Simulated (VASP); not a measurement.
# Ti2WC3 (P-3m1) in VASP: further runs

The runs below take Ti2WC3 through single point, relaxation of cell and atoms, with PBE.

Program: VASP 6.6.1. These are calculated values, not measurements. Logs are shortened: lines on timing, memory, paths and dates and some standing lists are left out, and cuts for length are marked.

## Step 1: The cell of the first run

It takes space group P-3m1 (No. 164, trigonal). The conventional cell has a = 3.068 Å, b = 3.068 Å, c = 7.537 Å, α = 90.00°, β = 90.00°, γ = 120.00°. Within 2.9 Å of Ti (site symmetry 3m) lie 6 C at 2.17 Å. Within 2.9 Å of W (site symmetry -3m) lie 6 C at 2.18 Å. Within 2.9 Å of C (site symmetry 3m) lie 3 Ti at 2.17 Å and 3 W at 2.18 Å. Within 2.9 Å of C (site symmetry -3m) lie 6 Ti at 2.17 Å.

## Step 2: Single point, PBE

INCAR reads:

```
SYSTEM = Ti2WC3
PREC     = Accurate       ! precision mode
ENCUT    = 520            ! plane-wave cutoff, eV
EDIFF    = 1E-6           ! SCF threshold, eV
ISMEAR   = 0              ! smearing method
SIGMA    = 0.1            ! smearing width, eV
LREAL    = .FALSE.        ! projectors in reciprocal space
LASPH    = .TRUE.         ! aspherical terms in the spheres
NELM     = 80             ! most SCF steps
ALGO     = Normal         ! electronic algorithm
ISIF     = 2              ! what is computed and relaxed
LWAVE    = .FALSE.        ! write WAVECAR
LCHARG   = .TRUE.         ! write CHGCAR
GGA      = PE             ! functional
LELF     = .TRUE.         ! ELF
LVHAR    = .TRUE.       
NBANDS   = 34             ! bands
```

KPOINTS reads:

```
Automatic mesh
0
G
  12 12 6
  0 0 0
```

POSCAR reads:

```
Ti2WC3
1.0
    3.0676673311      0.0000000000      0.0000000000
   -1.5338336656      2.6566778391      0.0000000000
    0.0000000000      0.0000000000      7.5374024039
Ti W C
2 1 3
Direct
    0.3333333333      0.6666666667      0.6659903403
    0.6666666667      0.3333333333      0.3340096597
    0.0000000000      0.0000000000      0.0000000000
    0.6666666667      0.3333333333      0.8325019839
    0.0000000000      0.0000000000      0.5000000000
    0.3333333333      0.6666666667      0.1674980161
```

Potentials or basis: VASP PAW PBE potentials, release 64 (Ti_sv, W_sv, C).

Run with:

```
> cat potpaw_PBE.64/Ti_sv/POTCAR potpaw_PBE.64/W_sv/POTCAR potpaw_PBE.64/C/POTCAR > POTCAR
> mpirun -np 1 vasp_std > vasp.out
```

OUTCAR:

```text
SYSTEM = Ti2WC3
   PREC = Accurate
   ENCUT = 520
   EDIFF = 1E-6
   ISMEAR = 0
   LREAL = .FALSE.
   LASPH = .TRUE.
   NELM = 80
   ISIF = 2
   GGA = PE

 ion  position               nearest neighbor table
   1  0.333  0.667  0.666-   5 2.17   5 2.17   5 2.17   4 2.17   4 2.17   4 2.17   3 3.08   3 3.08
                             3 3.08
   2  0.667  0.333  0.334-   5 2.17   5 2.17   5 2.17   6 2.17   6 2.17   6 2.17   3 3.08   3 3.08
                             3 3.08
   3  0.000  0.000  0.000-   4 2.18   6 2.18   4 2.18   6 2.18   4 2.18   6 2.18   1 3.08   2 3.08
                             1 3.08   2 3.08   2 3.08   1 3.08
   4  0.667  0.333  0.833-   1 2.17   1 2.17   1 2.17   3 2.18   3 2.18   3 2.18
   5  0.000  0.000  0.500-   1 2.17   2 2.17   2 2.17   1 2.17   2 2.17   1 2.17
   6  0.333  0.667  0.167-   2 2.17   2 2.17   2 2.17   3 2.18   3 2.18   3 2.18

  LATTYP: Found a hexagonal cell.
 ALAT       =     3.0676673311
 C/A-ratio  =     2.4570468667

  Lattice vectors:

 A1 = (   3.0676673311,   0.0000000000,   0.0000000000)
 A2 = (  -1.5338336656,   2.6566778391,   0.0000000000)
 A3 = (   0.0000000000,   0.0000000000,   7.5374024039)

Analysis of symmetry for initial positions (statically):
=====================================================================
 Subroutine PRICEL returns:
 Original cell was already a primitive cell.

 Routine SETGRP: Setting up the symmetry group for a
 hexagonal supercell.

 Subroutine GETGRP returns: Found 12 space group operations
 (whereof 12 operations were pure point group operations)
 out of a pool of 24 trial point group operations.

The static configuration has the point symmetry D_3d.

Analysis of symmetry for dynamics (positions and initial velocities):
=====================================================================
 Subroutine PRICEL returns:
 Original cell was already a primitive cell.

 Routine SETGRP: Setting up the symmetry group for a
 hexagonal supercell.

 Subroutine GETGRP returns: Found 12 space group operations
 (whereof 12 operations were pure point group operations)
 out of a pool of 24 trial point group operations.

The dynamic configuration has the point symmetry D_3d.

 Subroutine INISYM returns: Found 12 space group operations
 (whereof 12 operations are pure point group operations),
 and found     1 'primitive' translations

----------------------------------------------------------------------------------------

                                     Primitive cell

[... 97 lines left out ...]
   NELM   =     80;   NELMIN=  2; NELMDL= -5     # of ELM steps
   EDIFF  = 0.1E-05   stopping-criterion for ELM
   LREAL  =      F    real-space projection
   EDIFFG = 0.1E-04   stopping-criterion for IOM
   NSW    =      0    number of steps for IOM
   IBRION =     -1    ionic relax: 0-MD 1-quasi-New 2-CG
   NFREE  =      0    steps in history (QN), initial steepest desc. (CG)
   ISIF   =      2    stress and relaxation
   ISYM   =      2    0-nonsym 1-usesym 2-fastsym
   POTIM  = 0.5000    time-step for ionic-motion
   TEBEG  =    0.0;   TEEND  =   0.0 temperature during run
   PSTRESS=    0.0 pullay stress
   NELECT =      50.0000    total number of electrons
   NUPDOWN=      -1.0000    fix difference up-down
   EMIN   =  10.00;   EMAX   =-10.00  energy-range for DOS
   EFERMI =   0.00;   METHOD = LEGACY
   ISMEAR =     0;   SIGMA  =   0.10  broadening in eV -4-tet -1-fermi 0-gaus
   EFERMI_NEDOS =   21; number of points for ismear=-14 and -15
   IALGO  =     38    algorithm
   IMIX   =      4    mixing-type and parameters
     AMIX     =   0.40;   BMIX     =  1.00
     AMIX_MAG =   1.60;   BMIX_MAG =  1.00
  volume/ion in A,a.u.               =      10.24        69.09
  Fermi-wavevector in a.u.,A,eV,Ry     =   1.528534  2.888511 31.788888  2.336417
  Thomas-Fermi vector in A             =   2.636280
   LORBIT       =      0    0 simple, 1 ext, 2 COOP (PROOUT), +10 PAW based schemes
   GGA     = PE    functional components
   LHFCALC =     F    Hartree Fock is set to
   AEXX    =    0.0000 exact exchange contribution
   IVDW    =     0    specifies the selected vdW correction
   LEPSILON=     F    determine dielectric tensor
   LRPA    =     F    only Hartree local field effects (RPA)
 non-spin polarized calculation
 Gauss-broadening in eV      SIGMA  =   0.10
  energy-cutoff  :      520.00
  volume of cell :       61.43
 maximum number of plane-waves:      1672
 NGX is ok and might be reduce to    24
   NGX = 11   NGY = 11   NGZ = 29

 number of electron      49.9999988 magnetization

 Free energy of the ion-electron system (eV)
  ---------------------------------------------------
  ext. energy  EPLUGINS =         0.00000000
  ---------------------------------------------------
  free energy    TOTEN  =       -59.66153085 eV

  energy without entropy =      -59.65027827  energy(sigma->0) =      -59.65590456

 E-fermi :  10.7912     XC(G=0): -13.0713

 val. band max:       10.7901536071   @ k =   0.2500   0.0000   0.0000
 cond. band min:      10.8059236857   @ k =   0.4167   0.1667   0.3333
 fundamental gap:      0.0157700787
 Fermi energy:        10.7911879562

 k-point     1 :       0.0000    0.0000    0.0000
  band No.  band energies     occupation
      1     -64.3249      2.00000
      2     -46.4422      2.00000
      3     -46.4070      2.00000
      4     -28.5499      2.00000
      5     -28.3790      2.00000
      6     -28.3790      2.00000
[... 877 lines left out ...]
     33      13.3765      0.00000
     34      13.7754      0.00000

 [... further k-points ...]
[... 5 lines left out ...]
  --------------------------------------------------------------------------------------
  -------------------------------------------------------------------------------------
  Total        0.1725605      0.1725605      0.1602404     -0.0000000     -0.0000000     -0.0000000
  in kB        4.5007307      4.5007307      4.1793988     -0.0000000     -0.0000000     -0.0000000
  external PRESSURE =       4.3936201 kB  Pullay stress =       0.0000000 kB

 VOLUME and BASIS-vectors are now :
 -----------------------------------------------------------------------------
  energy-cutoff  :      520.00
  volume of cell :       61.43
      direct lattice vectors                 reciprocal lattice vectors
     3.067667331  0.000000000  0.000000000     0.325980588  0.188204980  0.000000000
    -1.533833666  2.656677839  0.000000000     0.000000000  0.376409960  0.000000000
     0.000000000  0.000000000  7.537402404     0.000000000  0.000000000  0.132671701

 POSITION                                       TOTAL-FORCE (eV/Angst)
 -----------------------------------------------------------------------------------
     -0.00000      1.77112      5.01984         0.000000     -0.000000     -0.009536
      1.53383      0.88556      2.51757         0.000000      0.000000      0.009536
      0.00000      0.00000      0.00000        -0.000000      0.000000     -0.000000
      1.53383      0.88556      6.27490        -0.000000      0.000000     -0.019792
      0.00000      0.00000      3.76870        -0.000000      0.000000     -0.000000
     -0.00000      1.77112      1.26250         0.000000     -0.000000      0.019792
 -----------------------------------------------------------------------------------
    total drift:                               -0.000000      0.000000      0.000000

  FREE ENERGIE OF THE ION-ELECTRON SYSTEM (eV)
  ---------------------------------------------------
  free  energy   TOTEN  =       -59.6615308452 eV

  energy  without entropy=      -59.6502782653  energy(sigma->0) =      -59.65590456
```

OSZICAR:

```text
N       E                     dE             d eps       ncg     rms          rms(c)
DAV:   1     0.596874435417E+03    0.59687E+03   -0.24426E+04  6808   0.176E+03
DAV:   2     0.155892511205E+01   -0.59532E+03   -0.57238E+03  6872   0.532E+02
DAV:   3    -0.690918845665E+02   -0.70651E+02   -0.68568E+02 10226   0.158E+02
DAV:   4    -0.745291605646E+02   -0.54373E+01   -0.53947E+01  9956   0.382E+01
DAV:   5    -0.747313129369E+02   -0.20215E+00   -0.20204E+00  9266   0.640E+00    0.412E+01
DAV:   6    -0.604452730434E+02    0.14286E+02   -0.96479E+01  9772   0.625E+01    0.113E+01
DAV:   7    -0.598422805250E+02    0.60299E+00   -0.11350E+01  9120   0.219E+01    0.827E+00
DAV:   8    -0.598465217701E+02   -0.42412E-02   -0.29191E+00  9300   0.107E+01    0.437E+00
DAV:   9    -0.596618929001E+02    0.18463E+00   -0.98597E-01 10074   0.531E+00    0.102E+00
DAV:  10    -0.596611180427E+02    0.77486E-03   -0.42413E-02  9600   0.144E+00    0.665E-01
DAV:  11    -0.596619130937E+02   -0.79505E-03   -0.22623E-02  9250   0.112E+00    0.447E-01
DAV:  12    -0.596615556572E+02    0.35744E-03   -0.53728E-03  9814   0.478E-01    0.763E-02
DAV:  13    -0.596615306318E+02    0.25025E-04   -0.31811E-04  9662   0.115E-01    0.273E-02
DAV:  14    -0.596615331679E+02   -0.25362E-05   -0.42631E-05  8774   0.375E-02    0.122E-02
DAV:  15    -0.596615305906E+02    0.25774E-05   -0.71764E-06  8812   0.157E-02    0.408E-03
DAV:  16    -0.596615308452E+02   -0.25463E-06   -0.83749E-07  4100   0.547E-03
   1 F= -.59661531E+02 E0= -.59655905E+02  d E =-.112526E-01
```

stdout:

```text
POSCAR found type information on POSCAR TiW C
 POSCAR found :  3 types and       6 ions
 scaLAPACK will be used
 LDA part: xc-table for (Slater+PW92), standard interpolation
 POSCAR, INCAR and KPOINTS ok, starting setup
 FFT: planning ... GRIDC
 FFT: planning ... GRID_SOFT
 FFT: planning ... GRID
 WAVECAR not read
 entering main loop
```

It took 3.1 min on 1 thread of Intel Xeon 8259CL, shared host; peak memory 0.32 GiB.

What came out:

```
Free energy            : -59.6615 eV
Pressure               : 0.4 GPa
Largest force          : 0.020 eV/Å
Band gap on the k mesh : zero (bands 25 and 26 overlap by 1.60 eV)
```

Forces on the atoms (eV/Å):
```
Ti   0.000  0.000 -0.010
Ti   0.000  0.000  0.010
W    0.000  0.000  0.000
C    0.000  0.000 -0.020
C    0.000  0.000  0.000
C    0.000  0.000  0.020
```

Levels at points of the mesh, in eV from the Fermi level:
```csv
k point,band 22,band 23,band 24,band 25,band 26,band 27,band 28,band 29
"(0.00, 0.00, 0.00)",-1.06,-1.06,-0.69,0.37,0.48,0.48,0.65,0.65
"(0.50, 0.00, 0.00)",-3.21,-3.20,-1.17,-1.07,0.88,1.34,1.79,2.02
"(0.00, 0.00, 0.50)",-2.10,-1.90,-1.90,-0.75,-0.75,0.56,0.56,1.13
"(0.50, 0.00, 0.50)",-3.51,-2.43,-2.11,-0.70,-0.40,1.89,2.06,2.50
```

Caveat: spin-orbit coupling is left out, which moves the levels of the heavy elements.

(Continued in part 2 of 2.)
